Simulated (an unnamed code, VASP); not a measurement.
# CrCuO2: VASP beside the unnamed code

```
Cu O Cr
1.0
     1.48670    0.85835    5.70000
    -1.48670    0.85835    5.70000
     0.00000   -1.71669    5.70000
Cu O Cr
1 2 1
Cartesian
  0.0000 0.0000 0.0000
  0.0000 0.0000 1.8454
  0.0000 0.0000 15.2546
  0.0000 0.0000 8.5500
```

Alike in both runs: task single point; functional PBE; k mesh 8 × 8 × 8; occupations fermi-dirac, width 0.02 eV; collinear spin; Hubbard terms Cr d U = 5.8 eV, Cu d U = 6.7 eV.

|  | VASP | unnamed code |
| --- | --- | --- |
| version | VASP 6.6.1 | unnamed code |
| potentials or method | VASP PAW PBE potentials, release 64 (Cu, O, Cr_pv) | PAW, plane waves, scalar-relativistic |
| plane-wave cutoff (eV) | 600 | 420 |
| valence electrons in the cell | 35 | 45 |

```tsv
	VASP	unnamed code	unnamed code less VASP
pressure (GPa)	10.8	10.8	-0.02
traceless stress, the component that is largest in VASP (GPa)	-3.87	2.08	+5.947
rms of the force components (eV/Å)	0.305	0.084	-0.2211
net moment per atom (μB)	0.75	0.75	0.000
size of the moment on the site where the two differ most (μB)	3.01	2.52	-0.485
```

Site moments also hang on the region over which each program counts them. The programs project onto different local orbitals, so the same U acts differently, and such runs can settle in different states. Atom by atom the forces differ by 0.388 eV/Å (rms over components). VASP's potentials hold 35 valence electrons a cell and the unnamed code's 45, so a difference there can come from the potentials and not from the codes.
